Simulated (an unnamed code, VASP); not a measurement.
**One calculation of TcS2, two programs**

INCAR

```
SYSTEM = TcS2
ALGO     = Normal         ! electronic algorithm
EDIFF    = 1E-6           ! SCF threshold, eV
ENCUT    = 500            ! plane-wave cutoff, eV
GGA_COMPAT= .False.      
ISIF     = 2              ! what is computed and relaxed
ISMEAR   = 0              ! smearing method
ISPIN    = 2              ! spin polarisation
LASPH    = .True.         ! aspherical terms in the spheres
LCHARG   = .False.        ! write CHGCAR
LDAU     = .True.         ! DFT+U
LDAUJ    = 0 0          
LDAUL    = 2 -1           ! shell
LDAUPRINT= 1            
LDAUTYPE = 2            
LDAUU    = 1 0            ! U, eV
LMAXMIX  = 4              ! l up to which the mixer works
LORBIT   = 11             ! projections on sites
LREAL    = .False.        ! projectors in reciprocal space
LWAVE    = .False.        ! write WAVECAR
MAGMOM   = 3 3 0 0 0 0    ! initial moments
NBANDS   = 38             ! bands
NELM     = 200            ! most SCF steps
PREC     = Accurate       ! precision mode
SIGMA    = 0.05           ! smearing width, eV
```

Contents of KPOINTS:

```
k-points
0
Gamma
  6 6 6
  0 0 0
```

File POSCAR:

```
TcS2
1.0
    3.5568188700      0.0000000000      0.0000000000
   -1.7784094300      3.0802955000      5.7378870400
    0.0000000000      0.0000000000     11.4757740800
Tc S
2 4
Direct
    0.0000000000      0.0000000000      0.0000000000
    0.0000000000      0.0000000000      0.5000000000
    0.3333333333      0.6666666667      0.7926666667
    0.6666666667      0.3333333333      0.2073333333
    0.3333333333      0.6666666667      0.2926666667
    0.6666666667      0.3333333333      0.7073333333
```

Input for the unnamed code:

```yaml
crystal:
  lattice:
    - [3.55681887, 0.0, 0.0]
    - [-1.77840943, 3.0802955, 5.73788704]
    - [0.0, 0.0, 11.47577408]
  atoms:
    - { symbol: Tc, position: [0.0, 0.0, 0.0], spin: 3.0 }
    - { symbol: S, position: [0.3333333333, 0.6666666667, 0.7926666667] }
    - { symbol: S, position: [0.6666666667, 0.3333333333, 0.2073333333] }
    - { symbol: Tc, position: [0.0, 0.0, 0.5], spin: 3.0 }
    - { symbol: S, position: [0.3333333333, 0.6666666667, 0.2926666667] }
    - { symbol: S, position: [0.6666666667, 0.3333333333, 0.7073333333] }
basis:
  ecutwfc: 600
  ecutrho_ratio: 5
kpoints:
  mp_grid: { grid: [6, 6, 6] }
hamiltonian:
  xc: lda
  hubbard:
    sites: [{ site: 0, l: d, u_eff: 1.0 }, { site: 3, l: d, u_eff: 1.0 }]
scf:
  occupations: { method: gaussian, width: 0.05 }
  lower_state_search: "off"
  max_iter: 150
output:
  forces: true
  stress: true
  eigenvalues: true
  populations: true
  hubbard: { sites: [{ site: 0, l: d }, { site: 3, l: d }] }
magnetization:
  spin_polarized: true
```

Alike in both runs: task single point; functional LDA; k mesh 6 × 6 × 6; occupations gaussian, width 0.05 eV; collinear spin; Hubbard terms Tc d U = 1.0 eV.

|  | VASP | unnamed code |
| --- | --- | --- |
| version | VASP 6.6.1 | unnamed code |
| potentials or method | VASP PAW LDA potentials, release 64 (Tc_pv, S) | scalar-relativistic, plane waves, PAW |
| plane-wave cutoff (eV) | 500 | 600 |
| valence electrons in the cell | 50 | 54 |

```tsv
	VASP	unnamed code	unnamed code less VASP
gap on the k mesh at the Fermi level (eV)	none	none	-
pressure (GPa)	-16.3	-15.3	+1.06
rms of the force components (eV/Å)	0.697	0.688	-0.0093
net moment per atom (μB)	0.70	0.78	+0.078
size of the moment on the site where the two differ most (μB)	1.88	1.78	-0.096
```

LDA's correlation is that of Perdew and Zunger in VASP and of Perdew and Wang (1992) in the unnamed code. Site moments also hang on the region over which each program counts them. The programs project onto different local orbitals, so the same U acts differently, and such runs can settle in different states. A gap of «none» marks a metal or a gap that the smearing closes. VASP's potentials hold 50 valence electrons a cell and the unnamed code's 54, so a difference there can come from the potentials and not from the codes. The unnamed code's warnings: filled band counts differ across k points.

Time and hardware:

|  | unnamed code | VASP |
| --- | --- | --- |
| wall time | 42 s | not given |
| run on | 4 threads | 1 core |
| processor | Arm Neoverse N1 | Intel Xeon 6975P-C (Granite Rapids) |
| launch command | `dft run input.yaml --threads 4 --pin off --max-ram 6144MiB --backend cpu --events-out ev --progress --plain --runs-dir out` | `mpirun -np 1 vasp_std > vasp.out` |

Each time is that of a single run on a host shared with other jobs, which can slow it. A time includes anything else that the run computed. The unnamed code was a development build.
